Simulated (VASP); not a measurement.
ZrSi2, 3 atoms in the cell. Symmetry: I4/mmm, No. 139, tetragonal system. Conventional cell: a = 3.371 Å, b = 3.371 Å, c = 9.331 Å, α = 90.00°, β = 90.00°, γ = 90.00°. Zr (site symmetry 4/mmm) has 10 Si at 2.89 to 2.97 Å and 4 Zr at 3.37 Å within 3.8 Å. Si (site symmetry 4mm) has 9 Si at 2.63 to 3.55 Å and 5 Zr at 2.89 to 2.97 Å within 3.6 Å. 

- Program: VASP 6.6.1
- Task: single point
- Functional: PBE
- Potentials or basis: VASP PAW PBE potentials, release 64 (Zr_sv, Si)
- Cutoff: 520 eV
- k mesh: 14 × 14 × 14
- Occupations: gaussian, width 0.05 eV
- Spin: no spin polarisation
- Dipole correction: no
- Further INCAR settings: ALGO = Normal; EDIFF = 1e-07; NBANDS = 17

Potentials or basis: VASP PAW PBE potentials, release 64 (Zr_sv, Si).

Run with:

```console
$ cat potpaw_PBE.64/Zr_sv/POTCAR potpaw_PBE.64/Si/POTCAR > POTCAR
$ mpirun -np 1 vasp_std > vasp.out
```

Hardware: 1 thread of AMD EPYC 9R14 (Zen 4) (shared host).

Problem. Estimate the wall time of this run.

Solution. Wall time 8.7 min on 1 thread of AMD EPYC 9R14 (Zen 4), on a shared host, peak memory 0.35 GiB. Counts: scf iterations 15, k points 244.
